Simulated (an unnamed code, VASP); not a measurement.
**Sn2C3: VASP beside the unnamed code**

```xyz
10
Lattice="4.2474 0.0000 0.0000 -2.1237 3.6783 0.0000 0.0000 0.0000 13.6127" Properties=species:S:1:pos:R:3 pbc="T T T"
Sn    0.0000    0.0000    9.6245
Sn    2.1237    1.2261    7.7725
Sn    0.0000    0.0000    3.9882
Sn    0.0000    2.4522    5.8402
C     2.8336    0.0000    0.0000
C     1.4168    2.4540    0.0000
C    -1.4168    2.4540    0.0000
C     0.7069    1.2244    0.0000
C    -0.7069    1.2244    0.0000
C     1.4138    0.0000    0.0000
```

Alike in both runs: functional PBE; k mesh 4 × 4 × 2; occupations gaussian, width 0.2 eV; no spin polarisation.

The unnamed code relaxed the structure, and its values are those at the end. VASP's run is a single point on that final structure, the one shown.

```csv
,VASP,unnamed code
version,VASP 6.6.1,unnamed code
potentials or method,"VASP PAW PBE potentials, release 64 (Sn_d, C)","scalar-relativistic, plane waves, PAW"
plane-wave cutoff (eV),520,420
valence electrons in the cell,80,80
```

```tsv
	VASP	unnamed code	unnamed code less VASP
gap on the k mesh at the Fermi level (eV)	none	none	-
pressure (GPa)	0.2	0.2	-0.09
rms of the force components (eV/Å)	0.033	0.032	-0.0005
```

A gap of «none» marks a metal or a gap that the smearing closes.

The k mesh is coarse, so the values compare programs but aren't converged.

Time and hardware:

- unnamed code: 166 s of wall time on 1 thread of an Intel Xeon at 2.5 GHz (Skylake/Cascade Lake), started by `dft run input.yaml --threads 1 --pin off --max-ram 2560MiB --backend cpu --events-out ev --progress --plain --runs-dir out`.

Each run was timed once on a host shared with other jobs, which can slow it. The unnamed code's time covers its whole relaxation, of 9 steps. The unnamed code was a development build. These times show the scale of the cost.
